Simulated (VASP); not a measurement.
# CaNi3O4 (Pm-3n) in VASP: single point with r2SCAN

Aim: the single point of CaNi3O4 with r2SCAN.

All numbers are computed with VASP 6.6.1; they aren't measurements. Logs are shortened: lines on timing, memory, paths and dates and some standing lists are left out, and cuts for length are marked.

## 1. The cell of the first run

Symmetry: Pm-3n, No. 223, cubic system. The conventional cell has a = 5.505 Å, b = 5.505 Å, c = 5.505 Å, α = 90.00°, β = 90.00°, γ = 90.00°. Ca (site symmetry m-3) has 8 O at 2.38 Å and 12 Ni at 3.08 Å within 3.1 Å. Ni (site symmetry -4m2) has 4 O at 1.95 Å within 2.6 Å. O (site symmetry 32) has 3 Ni at 1.95 Å and 2 Ca at 2.38 Å within 2.6 Å.

## 2. Single point, r2SCAN

File POSCAR:

```
CaNi3O4
1.0
    5.5050659000      0.0000000000      0.0000000000
    0.0000000000      5.5050659000      0.0000000000
    0.0000000000      0.0000000000      5.5050659000
Ca Ni O
2 6 8
Direct
    0.0000000000      0.0000000000      0.0000000000
    0.5000000000      0.5000000000      0.5000000000
    0.2500000000      0.0000000000      0.5000000000
    0.5000000000      0.7500000000      0.0000000000
    0.7500000000      0.0000000000      0.5000000000
    0.5000000000      0.2500000000      0.0000000000
    0.0000000000      0.5000000000      0.7500000000
    0.0000000000      0.5000000000      0.2500000000
    0.2500000000      0.2500000000      0.2500000000
    0.2500000000      0.7500000000      0.7500000000
    0.7500000000      0.7500000000      0.2500000000
    0.7500000000      0.2500000000      0.7500000000
    0.7500000000      0.7500000000      0.7500000000
    0.7500000000      0.2500000000      0.2500000000
    0.2500000000      0.2500000000      0.7500000000
    0.2500000000      0.7500000000      0.2500000000
```

File INCAR.step1:

```
ALGO = Normal ; EDIFF = 1E-4
ENCUT = 520 ; GGA = PE
ISMEAR = -1 ; LASPH = True
LCHARG = False ; LREAL = Auto
LWAVE = True ; NBANDS = 78
NELM = 100 ; PREC = Accurate
SIGMA = 0.1
```

File INCAR.step2:

```
ALGO = Normal ; EDIFF = 1E-6
ENCUT = 520 ; ISIF = 2
ISMEAR = -1 ; ISTART = 1
LASPH = True ; LCHARG = False
LMIXTAU = True ; LREAL = Auto
LWAVE = False ; METAGGA = R2SCAN
NBANDS = 78 ; NELM = 100
PREC = Accurate ; SIGMA = 0.1
```

File KPOINTS:

```
k-points
0
Gamma
  6 6 6
```

Potentials or basis: VASP PAW PBE potentials, release 64 (Ca_sv, Ni, O).

Launch:

```bash
cat potpaw_PBE.64/Ca_sv/POTCAR potpaw_PBE.64/Ni/POTCAR potpaw_PBE.64/O/POTCAR > POTCAR
cp INCAR.step1 INCAR
mpirun -np 1 vasp_std > vasp.out
cp INCAR.step2 INCAR
mpirun -np 1 vasp_std > vasp.out
```

OUTCAR:

```text
EDIFF = 1E-6
   ENCUT = 520
   ISIF = 2
   ISMEAR = -1
   ISTART = 1
   LASPH = True
   LREAL = Auto
   METAGGA = R2SCAN
   NELM = 100
   PREC = Accurate

 ion  position               nearest neighbor table
   1  0.000  0.000  0.000-   9 2.38  10 2.38  11 2.38  12 2.38  13 2.38  14 2.38  15 2.38  16 2.38
                             5 3.08   6 3.08   7 3.08   8 3.08   3 3.08   4 3.08   3 3.08   5 3.08
   2  0.500  0.500  0.500-   9 2.38  10 2.38  11 2.38  12 2.38  13 2.38  14 2.38  15 2.38  16 2.38
                             5 3.08   6 3.08   7 3.08   8 3.08   3 3.08   4 3.08   4 3.08   6 3.08
   3  0.250  0.000  0.500-   9 1.95  10 1.95  15 1.95  16 1.95   5 2.75   5 2.75   1 3.08   1 3.08
                             2 3.08   2 3.08
   4  0.500  0.750  0.000-  10 1.95  11 1.95  13 1.95  16 1.95   6 2.75   6 2.75   1 3.08   2 3.08
                             2 3.08   1 3.08
   5  0.750  0.000  0.500-  11 1.95  12 1.95  13 1.95  14 1.95   3 2.75   3 2.75   1 3.08   1 3.08
                             2 3.08   2 3.08
   6  0.500  0.250  0.000-   9 1.95  12 1.95  14 1.95  15 1.95   4 2.75   4 2.75   1 3.08   2 3.08
                             2 3.08   1 3.08
   7  0.000  0.500  0.750-  10 1.95  12 1.95  13 1.95  15 1.95   8 2.75   8 2.75   1 3.08   2 3.08
                             1 3.08   2 3.08
   8  0.000  0.500  0.250-   9 1.95  11 1.95  14 1.95  16 1.95   7 2.75   7 2.75   1 3.08   2 3.08
                             1 3.08   2 3.08
   9  0.250  0.250  0.250-   3 1.95   6 1.95   8 1.95   2 2.38   1 2.38
  10  0.250  0.750  0.750-   3 1.95   4 1.95   7 1.95   2 2.38   1 2.38
  11  0.750  0.750  0.250-   4 1.95   5 1.95   8 1.95   2 2.38   1 2.38
  12  0.750  0.250  0.750-   5 1.95   6 1.95   7 1.95   2 2.38   1 2.38
  13  0.750  0.750  0.750-   4 1.95   5 1.95   7 1.95   2 2.38   1 2.38
  14  0.750  0.250  0.250-   5 1.95   6 1.95   8 1.95   2 2.38   1 2.38
  15  0.250  0.250  0.750-   3 1.95   6 1.95   7 1.95   2 2.38   1 2.38
  16  0.250  0.750  0.250-   3 1.95   4 1.95   8 1.95   2 2.38   1 2.38

  LATTYP: Found a simple cubic cell.
 ALAT       =     5.5050659000

  Lattice vectors:

 A1 = (   5.5050659000,   0.0000000000,   0.0000000000)
 A2 = (   0.0000000000,   5.5050659000,   0.0000000000)
 A3 = (   0.0000000000,   0.0000000000,   5.5050659000)

Analysis of symmetry for initial positions (statically):
=====================================================================
 Subroutine PRICEL returns:
 Original cell was already a primitive cell.

 Routine SETGRP: Setting up the symmetry group for a
 simple cubic supercell.

 Subroutine GETGRP returns: Found 48 space group operations
 (whereof 24 operations were pure point group operations)
 out of a pool of 48 trial point group operations.

The static configuration has the point symmetry T_h .
 The point group associated with its full space group is O_h .

Analysis of symmetry for dynamics (positions and initial velocities):
=====================================================================
 Subroutine PRICEL returns:
 Original cell was already a primitive cell.

 Routine SETGRP: Setting up the symmetry group for a
 simple cubic supercell.

 Subroutine GETGRP returns: Found 48 space group operations
 (whereof 24 operations were pure point group operations)
 out of a pool of 48 trial point group operations.

The dynamic configuration has the point symmetry T_h .
 The point group associated with its full space group is O_h .

 Subroutine INISYM returns: Found 48 space group operations
 (whereof 24 operations are pure point group operations),
 and found     1 'primitive' translations

----------------------------------------------------------------------------------------

                                     Primitive cell

  volume of cell :     166.8352

  direct lattice vectors                    reciprocal lattice vectors
     5.505065900  0.000000000  0.000000000     0.181650868  0.000000000  0.000000000
     0.000000000  5.505065900  0.000000000     0.000000000  0.181650868  0.000000000
     0.000000000  0.000000000  5.505065900     0.000000000  0.000000000  0.181650868

  length of vectors
     5.505065900  5.505065900  5.505065900     0.181650868  0.181650868  0.181650868

  position of ions in fractional coordinates (direct lattice)
     0.000000000  0.000000000  0.000000000
     0.500000000  0.500000000  0.500000000
     0.250000000  0.000000000  0.500000000
     0.500000000  0.750000000  0.000000000
     0.750000000  0.000000000  0.500000000
     0.500000000  0.250000000  0.000000000
[... 8 lines left out ...]
     0.250000000  0.250000000  0.750000000
     0.250000000  0.750000000  0.250000000

  ion indices of the primitive-cell ions
   primitive index   ion index
                 1           1
                 2           2
                 3           3
                 4           4
                 5           5
                 6           6
[... 8 lines left out ...]
                15          15
                16          16

----------------------------------------------------------------------------------------

 KPOINTS: k-points

Automatic generation of k-mesh.
 Grid dimensions read from file:
 generate k-points for:    6    6    6

 Generating k-lattice:

  Cartesian coordinates                     Fractional coordinates (reciprocal lattice)
     0.030275145  0.000000000  0.000000000     0.166666667  0.000000000  0.000000000
     0.000000000  0.030275145  0.000000000     0.000000000  0.166666667  0.000000000
     0.000000000  0.000000000  0.030275145     0.000000000  0.000000000  0.166666667

  Length of vectors
     0.030275145  0.030275145  0.030275145

  Shift w.r.t. Gamma in fractional coordinates (k-lattice)
     0.000000000  0.000000000  0.000000000

 Subroutine IBZKPT returns following result:
 ===========================================

 Found     20 irreducible k-points:

 Following reciprocal coordinates:
            Coordinates               Weight
  0.000000  0.000000  0.000000      1.000000
  0.166667  0.000000  0.000000      6.000000
  0.333333  0.000000  0.000000      6.000000
  0.500000  0.000000  0.000000      3.000000
  0.166667  0.166667  0.000000     12.000000
  0.333333  0.166667  0.000000     24.000000
[... 12 lines left out ...]
  0.500000  0.500000  0.333333      6.000000
  0.500000  0.500000  0.500000      1.000000
   k-points           NKPTS =     20   k-points in BZ     NKDIM =     20   number of bands    NBANDS=     78
   number of dos      NEDOS =    301   number of ions     NIONS =     16
   total plane-waves  NPLWV =  74088
   dimension x,y,z NGX =    42 NGY =   42 NGZ =   42
   dimension x,y,z NGXF=    84 NGYF=   84 NGZF=   84
   ions per type =               2   6   8
   NGX,Y,Z   is equivalent  to a cutoff of  12.68, 12.68, 12.68 a.u.
   NGXF,Y,Z  is equivalent  to a cutoff of  25.37, 25.37, 25.37 a.u.
 SYSTEM =  unknown system
   PREC   = accura    normal or accurate (medium, high low for compatibility)
   ISTART =      1    job   : 0-new  1-cont  2-samecut
   ICHARG =      0    charge: 1-file 2-atom 10-const
   ISPIN  =      1    spin polarized calculation?
   LNONCOLLINEAR =      F non collinear calculations
   LSORBIT =      F    spin-orbit coupling
   LASPH  =      T    aspherical Exc in radial PAW
   ENCUT  =  520.0 eV  38.22 Ry    6.18 a.u.  10.24 10.24 10.24*2*pi/ulx,y,z
   NELM   =    100;   NELMIN=  2; NELMDL=  0     # of ELM steps
   EDIFF  = 0.1E-05   stopping-criterion for ELM
   LREAL  =      T    real-space projection
   EDIFFG = 0.1E-04   stopping-criterion for IOM
   NSW    =      0    number of steps for IOM
   IBRION =     -1    ionic relax: 0-MD 1-quasi-New 2-CG
   NFREE  =      0    steps in history (QN), initial steepest desc. (CG)
   ISIF   =      2    stress and relaxation
   ISYM   =      2    0-nonsym 1-usesym 2-fastsym
   POTIM  = 0.5000    time-step for ionic-motion
   TEBEG  =    0.0;   TEEND  =   0.0 temperature during run
   PSTRESS=    0.0 pullay stress
   NELECT =     128.0000    total number of electrons
   NUPDOWN=      -1.0000    fix difference up-down
   EMIN   =  10.00;   EMAX   =-10.00  energy-range for DOS
   EFERMI =   0.00;   METHOD = LEGACY
   ISMEAR =    -1;   SIGMA  =   0.10  broadening in eV -4-tet -1-fermi 0-gaus
   EFERMI_NEDOS =   21; number of points for ismear=-14 and -15
   IALGO  =     38    algorithm
   IMIX   =      4    mixing-type and parameters
     AMIX     =   0.40;   BMIX     =  1.00
     AMIX_MAG =   1.60;   BMIX_MAG =  1.00
  volume/ion in A,a.u.               =      10.43        70.37
  Fermi-wavevector in a.u.,A,eV,Ry     =   1.498703  2.832138 30.560199  2.246111
  Thomas-Fermi vector in A             =   2.610428
   LORBIT       =      0    0 simple, 1 ext, 2 COOP (PROOUT), +10 PAW based schemes
   METAGGA = R2SCAN    functional components
   LHFCALC =     F    Hartree Fock is set to
   AEXX    =    0.0000 exact exchange contribution
   IVDW    =     0    specifies the selected vdW correction
   LEPSILON=     F    determine dielectric tensor
   LRPA    =     F    only Hartree local field effects (RPA)
 non-spin polarized calculation
  energy-cutoff  :      520.00
  volume of cell :      166.84
 maximum number of plane-waves:      4632
 NGX is ok and might be reduce to    42
   NGX = 21   NGY = 21   NGZ = 21

 number of electron     127.9999966 magnetization

 Free energy of the ion-electron system (eV)
  ---------------------------------------------------
  ext. energy  EPLUGINS =         0.00000000
  ---------------------------------------------------
  free energy    TOTEN  =      -159.34510265 eV

  energy without entropy =     -159.18878979  energy(sigma->0) =     -159.26694622

 E-fermi :   5.8143     XC(G=0): -12.5688

 val. band max:        5.7902845272   @ k =   0.3333   0.0000   0.0000
 cond. band min:       5.8293537717   @ k =   0.1667   0.0000   0.0000
 fundamental gap:      0.0390692444
 Fermi energy:         5.8143214352

 k-point     1 :       0.0000    0.0000    0.0000
  band No.  band energies     occupation
      1     -34.4393      2.00000
      2     -34.4327      2.00000
      3     -15.5850      2.00000
      4     -15.5850      2.00000
      5     -15.5850      2.00000
      6     -14.7802      2.00000
[... 68 lines left out ...]
     75      12.5733      0.00000
     76      12.6845      0.00000
[... 1499 lines left out ...]
     75      11.9247      0.00000
     76      11.9247      0.00000
 [bands above 76 left out]

------------------------ aborting loop because EDIFF is reached ----------------------------------------

  FORCE on cell =-STRESS in cart. coord.  units (eV):
  Direction    XX          YY          ZZ          XY          YZ          ZX
  --------------------------------------------------------------------------------------
  -------------------------------------------------------------------------------------
  Total       -9.7157711     -9.7157711     -9.7157711      0.0000000      0.0000000      0.0000000
  in kB      -93.3040063    -93.3040063    -93.3040063      0.0000000      0.0000000      0.0000000
  external PRESSURE =     -93.3040063 kB  Pullay stress =       0.0000000 kB

 VOLUME and BASIS-vectors are now :
 -----------------------------------------------------------------------------
  energy-cutoff  :      520.00
  volume of cell :      166.84
      direct lattice vectors                 reciprocal lattice vectors
     5.505065900  0.000000000  0.000000000     0.181650868  0.000000000  0.000000000
     0.000000000  5.505065900  0.000000000     0.000000000  0.181650868  0.000000000
     0.000000000  0.000000000  5.505065900     0.000000000  0.000000000  0.181650868

 POSITION                                       TOTAL-FORCE (eV/Angst)
 -----------------------------------------------------------------------------------
      0.00000      0.00000      0.00000        -0.000000     -0.000000      0.000000
      2.75253      2.75253      2.75253        -0.000000     -0.000000      0.000000
      1.37627      0.00000      2.75253         0.000000      0.000000      0.000000
      2.75253      4.12880      0.00000        -0.000000     -0.000000     -0.000000
      4.12880      0.00000      2.75253        -0.000000      0.000000     -0.000000
      2.75253      1.37627      0.00000         0.000000     -0.000000      0.000000
[... 8 lines left out ...]
      1.37627      1.37627      4.12880        -0.000000     -0.000000      0.000000
      1.37627      4.12880      1.37627         0.000000     -0.000000      0.000000
 -----------------------------------------------------------------------------------
    total drift:                                0.000000      0.000000     -0.000000

  FREE ENERGIE OF THE ION-ELECTRON SYSTEM (eV)
  ---------------------------------------------------
  free  energy   TOTEN  =      -159.3451026532 eV

  energy  without entropy=     -159.1887897925  energy(sigma->0) =     -159.26694622
```

It took 10 min on 1 thread of Intel Xeon 6975P-C (Granite Rapids), shared host; peak memory 0.38 GiB.

Results:

- Free energy: -159.3451 eV
- Pressure: -9.3 GPa
- Band gap on the k mesh: zero (bands 64 and 65 overlap by 0.06 eV)

Caveat: the cell stands under tension; the PAW data sets were made with another functional, which shifts forces and pressure a little; the run has no spin polarisation; semilocal functionals often make such compounds metallic where correlation or magnetic order opens a gap, which also shifts bond lengths. With open d or f shells a metallic result of r2SCAN can be an artefact of self-interaction; +U or a hybrid may open a gap.
